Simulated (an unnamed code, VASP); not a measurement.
## Two plane-wave programs on Ta18N17

```xyz
35
Lattice="7.7675 4.4846 0.0000 -7.7675 4.4846 0.0000 0.0000 0.0000 5.7918" Properties=species:S:1:pos:R:3 pbc="T T T"
Ta   -0.0219   -0.0008   -0.0024
Ta   -2.5211    4.4834   -0.0028
Ta    2.5662    4.4839   -0.0028
Ta   -5.1712    2.9962    1.4498
Ta   -0.0046    2.9755    1.4435
Ta    5.1681    2.9824    1.4467
Ta   -2.5989    1.5003    1.4468
Ta    2.5965    1.4868    1.4499
Ta   -0.0043    5.9916    1.4438
Ta   -0.0260   -0.0010    2.8932
Ta   -2.4712    4.4835    2.8929
Ta    2.5496    4.4836    2.8932
Ta   -5.1710    2.9962    4.3366
Ta   -0.0045    2.9757    4.3428
Ta    5.1683    2.9826    4.3396
Ta   -2.5991    1.5002    4.3397
Ta    2.5963    1.4868    4.3365
Ta   -0.0046    5.9920    4.3427
N    -5.7368    4.4838   -0.0025
N    -0.4886    4.4838   -0.0027
N     4.6030    4.4837   -0.0026
N    -3.5931    2.7365   -0.0026
N     1.5798    2.7010   -0.0027
N    -1.0299    7.2056   -0.0026
N    -1.0298    1.7624   -0.0027
N    -3.5932    6.2307   -0.0030
N     1.5796    6.2667   -0.0028
N    -5.7497    4.4838    2.8933
N     4.6099    4.4838    2.8934
N    -3.5906    2.7630    2.8929
N     1.5397    2.7078    2.8932
N    -1.0322    7.1780    2.8931
N    -1.0320    1.7893    2.8934
N    -3.5906    6.2041    2.8930
N     1.5400    6.2595    2.8934
```

Alike in both runs: functional PBEsol; k mesh 2 × 2 × 3; occupations methfessel-paxton of order 1, width 0.1 eV; no spin polarisation.

The unnamed code relaxed the structure, and its values are those at the end. VASP's run is a single point on that final structure, the one shown.

```csv
,VASP,unnamed code
version,VASP 6.6.1,unnamed code
potentials or method,"VASP PAW PBE potentials, release 64 (Ta_pv, N)",plane-wave PAW DFT
plane-wave cutoff (eV),520,420
valence electrons in the cell,283,319
```

```csv
,VASP,unnamed code,unnamed code less VASP
rms of the force components (eV/Å),0.009,0.003,-0.0052
```

VASP's potentials were made for PBE, not for PBEsol, and the unnamed code warns of the same on its side. VASP's potentials hold 283 valence electrons a cell and the unnamed code's 319, so a difference there can come from the potentials and not from the codes.

The k mesh is coarse, so the values compare programs but aren't converged. Neither program's run includes spin-orbit coupling.

Time and hardware:

|  | unnamed code | VASP |
| --- | --- | --- |
| wall time | 40 s | not given |
| run on | 8 threads | 1 core |
| processor | Arm Neoverse V2 | Intel Xeon 6975P-C (Granite Rapids) |
| launch command | `dft run input.yaml --threads 8 --pin off --max-ram 19783MiB --backend cpu --events-out ev --progress --plain --runs-dir out` | `mpirun -np 1 vasp_std > vasp.out` |

Each run was timed once on a host shared with other jobs, which can slow it. The unnamed code's time covers its whole relaxation, of 5 steps. The unnamed code was a development build.
